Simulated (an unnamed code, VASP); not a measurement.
## Na2S: VASP beside the unnamed code

```
CELL_PARAMETERS angstrom
0.00000 3.13248 3.39352
3.13248 0.00000 3.39352
3.13248 3.13248 0.00000
ATOMIC_POSITIONS crystal
Na 0.25000 0.25000 0.25000
Na 0.75000 0.75000 0.75000
S 0.00000 0.00000 0.00000
```

Change from the starting cell: strain -0.040 along x and y, +0.040 along z, atoms carried along.

Alike in both runs: task single point; functional PBE; k mesh 6 × 6 × 6; occupations gaussian, width 0.05 eV; no spin polarisation.

|  | VASP | unnamed code |
| --- | --- | --- |
| version | VASP 6.6.1 | unnamed code |
| potentials or method | VASP PAW PBE potentials, release 64 (Na_pv, S) | scalar-relativistic, plane waves, PAW |
| plane-wave cutoff (eV) | 500 | 420 |
| valence electrons in the cell | 20 | 24 |

|  | VASP | unnamed code | unnamed code less VASP |
| --- | --- | --- | --- |
| gap on the k mesh at the Fermi level (eV) | 2.57 | 2.57 | +0.002 |
| least direct gap on the mesh (eV) | 2.57 | 2.57 | +0.002 |
| pressure (GPa) | 1.9 | 1.9 | 0.00 |
| traceless stress, the component that is largest in VASP (GPa) | -2.21 | -2.21 | -0.002 |

The functional is the same, so the differences come from potentials, cutoffs and numerics. VASP's potentials hold 20 valence electrons a cell and the unnamed code's 24, so a difference there can come from the potentials and not from the codes.

Time and hardware:

|  | VASP | unnamed code |
| --- | --- | --- |
| wall time | not given | 1.7 s |
| run on | 1 core | 1 thread |
| processor | Intel Xeon 8259CL | Arm Neoverse V2 |
| launch command | `mpirun -np 1 vasp_std > vasp.out` | `dft run input.yaml --threads 1 --pin off --max-ram 2560MiB --backend cpu --events-out ev --progress --plain --runs-dir out` |

Each time is that of a single run on a host shared with other jobs, which can slow it. A run may also have computed things that aren't shown. The unnamed code was a development build. These times show the scale of the cost.
